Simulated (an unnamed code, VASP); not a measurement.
**One calculation of Cu, two programs**

```
CELL_PARAMETERS angstrom
0.00000 1.81490 1.81490
1.81490 0.00000 1.81490
1.81490 1.81490 0.00000
ATOMIC_POSITIONS crystal
Cu 0.00000 0.00000 0.00000
```

Alike in both runs: functional PBE; k mesh 20 × 20 × 20; occupations gaussian, width 0.1 eV; no spin polarisation.

The unnamed code relaxed the structure, and its values are those at the end. VASP's run is a single point on that final structure, the one shown.

|  | VASP | unnamed code |
| --- | --- | --- |
| version | VASP 6.6.1 | unnamed code |
| potentials or method | VASP PAW PBE potentials, release 64 (Cu) | scalar-relativistic, plane waves, PAW |
| plane-wave cutoff (eV) | 600 | 420 |
| valence electrons in the cell | 11 | 19 |

```csv
,VASP,unnamed code,unnamed code less VASP
gap on the k mesh at the Fermi level (eV),none,none,-
pressure (GPa),0.6,0.0,-0.63
```

A gap of «none» marks a metal or a gap that the smearing closes. The functional is the same, so the differences come from potentials, cutoffs and numerics. VASP's potentials hold 11 valence electrons a cell and the unnamed code's 19, so a difference there can come from the potentials and not from the codes.

Run times:

- unnamed code: 26 s of wall time on 1 thread of an Arm Neoverse V2, started by `dft run input.yaml --threads 1 --pin off --max-ram 3072MiB --backend cpu --events-out ev --progress --plain --runs-dir out`.

Each run was timed once on a shared host, so it is rough. The unnamed code's time covers its whole relaxation, of 7 steps. The unnamed code was a development build. These times show the scale of the cost.
